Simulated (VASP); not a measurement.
# Si2B3 (R-3m) in VASP: a series of runs, part 2 of 2

VASP 6.6.1.

## Step 3: Single point, PBE

INCAR reads:

```
SYSTEM = Si2B3
  PREC = Accurate
  ENCUT = 520
  EDIFF = 1E-7
  ISMEAR = 0
  SIGMA = 0.1
  LREAL = .False.
  LASPH = .True.
  NELM = 80
  ALGO = Normal
  ISIF = 2
  LWAVE = .False.
  LCHARG = .False.
  GGA = PE
  NBANDS = 16
```

KPOINTS reads:

```
Automatic mesh
0
Gamma
  12 12 12
  0 0 0
```

POSCAR reads:

```
Si2B3
1.0
    1.4910227877      0.8608424078      5.9377066382
   -1.4910227877      0.8608424078      5.9377066382
    0.0000000000     -1.7216848157      5.9377066382
Si B
2 3
Direct
    0.4010743109      0.4010743109      0.4010743109
    0.5989256891      0.5989256891      0.5989256891
    0.0000000000      0.0000000000      0.0000000000
    0.1748078675      0.1748078675      0.1748078675
    0.8251921325      0.8251921325      0.8251921325
```

Potentials or basis: VASP PAW PBE potentials, release 64 (Si, B).

Started as:

```
$ cat potpaw_PBE.64/Si/POTCAR potpaw_PBE.64/B/POTCAR > POTCAR
$ mpirun -np 1 vasp_std > vasp.out
```

OUTCAR:

```text
SYSTEM = Si2B3
   PREC = Accurate
   ENCUT = 520
   EDIFF = 1E-7
   ISMEAR = 0
   LREAL = .False.
   LASPH = .True.
   NELM = 80
   ISIF = 2
   GGA = PE

 ion  position               nearest neighbor table
   1  0.401  0.401  0.401-   3 2.10   3 2.10   3 2.10   5 2.36   5 2.36   5 2.36   4 2.57   4 2.57
                             4 2.57   2 2.96   2 2.96   2 2.96
   2  0.599  0.599  0.599-   3 2.10   3 2.10   3 2.10   4 2.36   4 2.36   4 2.36   5 2.57   5 2.57
                             5 2.57   1 2.96   1 2.96   1 2.96
   3  0.000  0.000  0.000-   2 2.10   1 2.10   2 2.10   2 2.10   1 2.10   1 2.10
   4  0.175  0.175  0.175-   5 1.75   5 1.75   5 1.75   2 2.36   2 2.36   2 2.36   1 2.57   1 2.57
                             1 2.57
   5  0.825  0.825  0.825-   4 1.75   4 1.75   4 1.75   1 2.36   1 2.36   1 2.36   2 2.57   2 2.57
                             2 2.57

  LATTYP: Found a trigonal (rhomboedric) cell.
 ALAT       =     6.1822777943
 COS(alpha) =     0.8836673755

  Lattice vectors:

 A1 = (   1.4910227877,   0.8608424078,   5.9377066382)
 A2 = (  -1.4910227877,   0.8608424078,   5.9377066382)
 A3 = (   0.0000000000,  -1.7216848157,   5.9377066382)

Analysis of symmetry for initial positions (statically):
=====================================================================
 Subroutine PRICEL returns:
 Original cell was already a primitive cell.

 Routine SETGRP: Setting up the symmetry group for a
 trigonal (rhombohedral) supercell.

 Subroutine GETGRP returns: Found 12 space group operations
 (whereof 12 operations were pure point group operations)
 out of a pool of 12 trial point group operations.

The static configuration has the point symmetry D_3d.

Analysis of symmetry for dynamics (positions and initial velocities):
=====================================================================
 Subroutine PRICEL returns:
 Original cell was already a primitive cell.

 Routine SETGRP: Setting up the symmetry group for a
 trigonal (rhombohedral) supercell.

 Subroutine GETGRP returns: Found 12 space group operations
 (whereof 12 operations were pure point group operations)
 out of a pool of 12 trial point group operations.

The dynamic configuration has the point symmetry D_3d.

 Subroutine INISYM returns: Found 12 space group operations
 (whereof 12 operations are pure point group operations),
 and found     1 'primitive' translations

----------------------------------------------------------------------------------------

                                     Primitive cell

  volume of cell :      45.7275

  direct lattice vectors                    reciprocal lattice vectors
     1.491022788  0.860842408  5.937706638     0.335340281  0.193608801  0.056138397
    -1.491022788  0.860842408  5.937706638    -0.335340281  0.193608801  0.056138397
     0.000000000 -1.721684816  5.937706638     0.000000000 -0.387217603  0.056138397

  length of vectors
     6.182277794  6.182277794  6.182277794     0.391265883  0.391265883  0.391265883

  position of ions in fractional coordinates (direct lattice)
     0.401074311  0.401074311  0.401074311
     0.598925689  0.598925689  0.598925689
     0.000000000  0.000000000  0.000000000
     0.174807868  0.174807868  0.174807868
     0.825192132  0.825192132  0.825192132

[... 39 lines left out ...]
  0.250000 -0.000000  0.000000      6.000000
  0.333333 -0.000000  0.000000      6.000000
  0.416667 -0.000000  0.000000      6.000000
[... 16 lines left out ...]
  0.500000  0.166667  0.000000     12.000000
 -0.416667  0.166667  0.000000     12.000000
 [... further k-points ...]
   k-points           NKPTS =    189   k-points in BZ     NKDIM =    189   number of bands    NBANDS=     16
   number of dos      NEDOS =    301   number of ions     NIONS =      5
   total plane-waves  NPLWV = 110592
   dimension x,y,z NGX =    48 NGY =   48 NGZ =   48
   dimension x,y,z NGXF=    96 NGYF=   96 NGZF=   96
   ions per type =               2   3
   NGX,Y,Z   is equivalent  to a cutoff of  12.91, 12.91, 12.91 a.u.
   NGXF,Y,Z  is equivalent  to a cutoff of  25.82, 25.82, 25.82 a.u.
 SYSTEM =  Si2B3
   PREC   = accura    normal or accurate (medium, high low for compatibility)
   ISTART =      0    job   : 0-new  1-cont  2-samecut
   ICHARG =      2    charge: 1-file 2-atom 10-const
   ISPIN  =      1    spin polarized calculation?
   LNONCOLLINEAR =      F non collinear calculations
   LSORBIT =      F    spin-orbit coupling
   LASPH  =      T    aspherical Exc in radial PAW
   ENCUT  =  520.0 eV  38.22 Ry    6.18 a.u.  11.49 11.49 11.49*2*pi/ulx,y,z
   NELM   =     80;   NELMIN=  2; NELMDL= -5     # of ELM steps
   EDIFF  = 0.1E-06   stopping-criterion for ELM
   LREAL  =      F    real-space projection
   EDIFFG = 0.1E-05   stopping-criterion for IOM
   NSW    =      0    number of steps for IOM
   IBRION =     -1    ionic relax: 0-MD 1-quasi-New 2-CG
   NFREE  =      0    steps in history (QN), initial steepest desc. (CG)
   ISIF   =      2    stress and relaxation
   ISYM   =      2    0-nonsym 1-usesym 2-fastsym
   POTIM  = 0.5000    time-step for ionic-motion
   TEBEG  =    0.0;   TEEND  =   0.0 temperature during run
   PSTRESS=    0.0 pullay stress
   NELECT =      17.0000    total number of electrons
   NUPDOWN=      -1.0000    fix difference up-down
   EMIN   =  10.00;   EMAX   =-10.00  energy-range for DOS
   EFERMI =   0.00;   METHOD = LEGACY
   ISMEAR =     0;   SIGMA  =   0.10  broadening in eV -4-tet -1-fermi 0-gaus
   EFERMI_NEDOS =   21; number of points for ismear=-14 and -15
   IALGO  =     38    algorithm
   IMIX   =      4    mixing-type and parameters
     AMIX     =   0.40;   BMIX     =  1.00
     AMIX_MAG =   1.60;   BMIX_MAG =  1.00
  volume/ion in A,a.u.               =       9.15        61.72
  Fermi-wavevector in a.u.,A,eV,Ry     =   1.177150  2.224491 18.853352  1.385682
  Thomas-Fermi vector in A             =   2.313502
   LORBIT       =      0    0 simple, 1 ext, 2 COOP (PROOUT), +10 PAW based schemes
   GGA     = PE    functional components
   LHFCALC =     F    Hartree Fock is set to
   AEXX    =    0.0000 exact exchange contribution
   IVDW    =     0    specifies the selected vdW correction
   LEPSILON=     F    determine dielectric tensor
   LRPA    =     F    only Hartree local field effects (RPA)
 non-spin polarized calculation
 Gauss-broadening in eV      SIGMA  =   0.10
  energy-cutoff  :      520.00
  volume of cell :       45.73
 maximum number of plane-waves:      1261
 NGX is ok and might be reduce to    48

 number of electron      17.0000000 magnetization

 Free energy of the ion-electron system (eV)
  ---------------------------------------------------
  ext. energy  EPLUGINS =         0.00000000
  ---------------------------------------------------
  free energy    TOTEN  =       -28.63210971 eV

  energy without entropy =      -28.62733840  energy(sigma->0) =      -28.62972405

 E-fermi :   9.5126     XC(G=0): -11.9267

 val. band max:        9.5097825578   @ k =   0.4167   0.2500   0.0000
 cond. band min:       9.5493858619   @ k =  -0.4167   0.5000   0.4167
 fundamental gap:      0.0396033041
 Fermi energy:         9.5125607123

 k-point     1 :       0.0000    0.0000    0.0000
  band No.  band energies     occupation
      1      -5.9952      2.00000
      2      -2.4138      2.00000
      3      -2.0070      2.00000
      4       7.1409      2.00000
      5       9.4733      1.42165
      6       9.4733      1.42165
[... 433 lines left out ...]
      3       1.3616      2.00000
      4       2.1856      2.00000
      5       3.7858      2.00000
      6       4.1391      2.00000
[... 8 lines left out ...]
     15      16.6575      0.00000
     16      18.5917      0.00000

 [... further k-points ...]

------------------------ aborting loop because EDIFF is reached ----------------------------------------

  FORCE on cell =-STRESS in cart. coord.  units (eV):
  Direction    XX          YY          ZZ          XY          YZ          ZX
  --------------------------------------------------------------------------------------
  -------------------------------------------------------------------------------------
  Total        0.0092325      0.0092325     -0.0116525      0.0000000      0.0000000     -0.0000000
  in kB        0.3234835      0.3234835     -0.4082736      0.0000000      0.0000000     -0.0000000
  external PRESSURE =       0.0795644 kB  Pullay stress =       0.0000000 kB

 VOLUME and BASIS-vectors are now :
 -----------------------------------------------------------------------------
  energy-cutoff  :      520.00
  volume of cell :       45.73
      direct lattice vectors                 reciprocal lattice vectors
     1.491022788  0.860842408  5.937706638     0.335340281  0.193608801  0.056138397
    -1.491022788  0.860842408  5.937706638    -0.335340281  0.193608801  0.056138397
     0.000000000 -1.721684816  5.937706638     0.000000000 -0.387217603  0.056138397

 POSITION                                       TOTAL-FORCE (eV/Angst)
 -----------------------------------------------------------------------------------
      0.00000     -0.00000      7.14438         0.000000     -0.000000      0.001158
      0.00000     -0.00000     10.66874         0.000000      0.000000     -0.001158
      0.00000      0.00000      0.00000        -0.000000     -0.000000     -0.000000
      0.00000     -0.00000      3.11387         0.000000     -0.000000      0.002754
      0.00000     -0.00000     14.69925         0.000000      0.000000     -0.002754
 -----------------------------------------------------------------------------------
    total drift:                                0.000000      0.000000      0.000000

  FREE ENERGIE OF THE ION-ELECTRON SYSTEM (eV)
  ---------------------------------------------------
  free  energy   TOTEN  =       -28.6321097095 eV

  energy  without entropy=      -28.6273383955  energy(sigma->0) =      -28.62972405
```

OSZICAR:

```text
N       E                     dE             d eps       ncg     rms          rms(c)
DAV:   1     0.224151906062E+02    0.22415E+02   -0.73052E+03  6048   0.937E+02
DAV:   2    -0.291399607196E+02   -0.51555E+02   -0.47895E+02  8200   0.155E+02
DAV:   3    -0.307363855640E+02   -0.15964E+01   -0.15836E+01  8248   0.244E+01
DAV:   4    -0.307436012623E+02   -0.72157E-02   -0.72127E-02  7648   0.192E+00
DAV:   5    -0.307436465102E+02   -0.45248E-04   -0.45245E-04  8456   0.131E-01    0.864E+00
DAV:   6    -0.287743715959E+02    0.19693E+01   -0.29608E+00  7488   0.951E+00    0.404E+00
DAV:   7    -0.286339640823E+02    0.14041E+00   -0.68341E-01  8336   0.474E+00    0.129E+00
DAV:   8    -0.286326748099E+02    0.12893E-02   -0.46480E-02  7488   0.142E+00    0.563E-01
DAV:   9    -0.286321130245E+02    0.56179E-03   -0.25886E-03  7920   0.406E-01    0.209E-01
DAV:  10    -0.286321196207E+02   -0.65962E-05   -0.55429E-04  8120   0.172E-01    0.744E-02
DAV:  11    -0.286321095225E+02    0.10098E-04   -0.68172E-05  7728   0.588E-02    0.213E-02
DAV:  12    -0.286321103381E+02   -0.81557E-06   -0.94927E-06  7560   0.209E-02    0.592E-03
DAV:  13    -0.286321097639E+02    0.57419E-06   -0.10708E-06  8064   0.720E-03    0.232E-03
DAV:  14    -0.286321097095E+02    0.54341E-07   -0.12971E-07  5160   0.234E-03
   1 F= -.28632110E+02 E0= -.28629724E+02  d E =-.477131E-02
```

stdout:

```text
POSCAR found type information on POSCAR SiB
 POSCAR found :  2 types and       5 ions
 scaLAPACK will be used
 LDA part: xc-table for (Slater+PW92), standard interpolation
 POSCAR, INCAR and KPOINTS ok, starting setup
 FFT: planning ... GRIDC
 FFT: planning ... GRID_SOFT
 FFT: planning ... GRID
 WAVECAR not read
 entering main loop
```

It took 14 min on 1 thread of Intel Xeon 8259CL, shared host; peak memory 0.38 GiB.

Results:

| Property | Result |
| --- | --- |
| Free energy | -28.6321 eV |
| Pressure | 0.0 GPa |
| Band gap on the k mesh | zero (an odd number of electrons rules out a gap without spin polarisation) |

Forces on the atoms (eV/Å):
```
Si   0.000  0.000  0.001
Si   0.000  0.000 -0.001
B    0.000  0.000  0.000
B    0.000  0.000  0.003
B    0.000  0.000 -0.003
```

Caveat: an odd number of electrons without spin polarisation forces a metal; a magnetic or distorted state may lie lower.

## Step 4: Relaxation of cell and atoms, PBE

INCAR reads:

```
SYSTEM = Si2B3
PREC = Accurate
ENCUT = 600
EDIFF = 1E-6
ISMEAR = 0
SIGMA = 0.1
LREAL = .False.
LASPH = .True.
NELM = 60
ALGO = Normal
ISIF = 3
LWAVE = .False.
LCHARG = .False.
GGA = PE
IBRION = 2
NSW = 100
EDIFFG = -0.01
```

KPOINTS is that of step 3.

POSCAR reads:

```
Si2B3
1.0
    1.4880381227      0.8591192107      5.9604899205
   -1.4880381227      0.8591192107      5.9604899205
    0.0000000000     -1.7182384215      5.9604899205
Si B
2 3
Direct
    0.4013736951      0.4013736951      0.4013736951
    0.5986263049      0.5986263049      0.5986263049
    0.0000000000      0.0000000000      0.0000000000
    0.1751181508      0.1751181508      0.1751181508
    0.8248818492      0.8248818492      0.8248818492
```

Started as:

```
$ cat potpaw_PBE.64/Si/POTCAR potpaw_PBE.64/B/POTCAR > POTCAR
$ mpirun -np 1 vasp_std > vasp.out
```

Wall time 35 min (1 thread of Intel Xeon 8259CL, shared host); peak memory 0.44 GiB.

It converged, with:

```
Free energy                           : -28.6349 eV
Relaxed volume                        : 9.15 Å³/atom
Relaxed cell                          : a = 6.182 Å, b = 6.182 Å, c = 6.182 Å, α = 27.92°, β = 27.92°, γ = 27.92°
Space group after relaxing (to 0.1 Å) : R-3m (No. 166)
Energy gained by relaxing             : 0.4 meV/atom
Ionic steps                           : 6
Pressure after relaxing               : -0.1 GPa
Largest force after relaxing          : 0.007 eV/Å
Band gap on the k mesh                : zero (an odd number of electrons rules out a gap without spin polarisation)
```

Forces on the atoms (eV/Å):
```
Si   0.000  0.000  0.007
Si   0.000  0.000 -0.007
B    0.000  0.000  0.000
B    0.000  0.000 -0.007
B    0.000  0.000  0.007
```

Step by step:
```csv
step,energy change (eV),largest force (eV/Å),pressure (GPa),volume (Å³)
1,0.0000,0.0368,-0.10,45.72
2,-0.0015,0.0508,0.00,45.68
3,-0.0016,0.0472,-0.03,45.69
4,-0.0018,0.0188,0.10,45.68
5,-0.0019,0.0123,0.19,45.67
6,-0.0019,0.0068,-0.06,45.74
```

Final structure:
```xyz
5
Lattice="1.4912 0.8610 5.9377 -1.4912 0.8610 5.9377 0.0000 -1.7219 5.9377" Properties=species:S:1:pos:R:3 pbc="T T T"
Si    0.0000    0.0000    7.1439
Si    0.0000    0.0000   10.6691
B     0.0000    0.0000   17.8130
B     0.0000    0.0000    3.1148
B     0.0000    0.0000   14.6982
```

Levels at points of the mesh, in eV from the Fermi level:
```tsv
k point	band 5	band 6	band 7	band 8	band 9	band 10	band 11	band 12
(0.00, 0.00, 0.00)	-0.03	-0.03	0.91	1.59	1.59	4.49	4.49	5.47
(0.50, 0.00, 0.00)	-5.87	-4.92	-3.24	-1.47	-0.11	2.06	2.28	3.35
(0.50, 0.50, 0.00)	-4.05	-4.03	-3.46	-1.43	-0.80	0.25	2.59	3.61
(0.50, 0.50, 0.50)	-0.11	-0.11	1.81	1.81	3.78	3.78	4.87	7.49
```

Caveat: an odd number of electrons without spin polarisation forces a metal; a magnetic or distorted state may lie lower.

## Step 5: The runs side by side

| task | cell | k mesh | cutoff (eV) | gap on the mesh (eV) | pressure (GPa) | largest force (eV/Å) |
| --- | --- | --- | --- | --- | --- | --- |
| single point | a = 6.203 Å, angles 27.8°, 5 atoms, atomic positions A | 6 × 6 × 6 | 520 | none | 0.0 | 0.01 |
| single point | a = 6.182 Å, angles 27.9°, 5 atoms, atomic positions B | 12 × 12 × 12 | 520 | none | 0.0 | - |
| relaxation of cell and atoms | relaxed from a = 6.203 Å, angles 27.8°, 5 atoms, atomic positions A | 12 × 12 × 12 | 600 | none | -0.1 | 0.01 |

Alike in all rows: level PBE; potentials or basis VASP PAW PBE potentials, release 64 (Si, B); no spin polarisation; smearing gaussian 0.1 eV.

Caveats: some runs use coarse meshes; an odd number of electrons without spin polarisation forces a metal; a magnetic or distorted state may lie lower.

Absolute energies hang on the potentials; compare differences alone.

The gap in the log of VASP goes by the Fermi energy; the results here count the filled bands.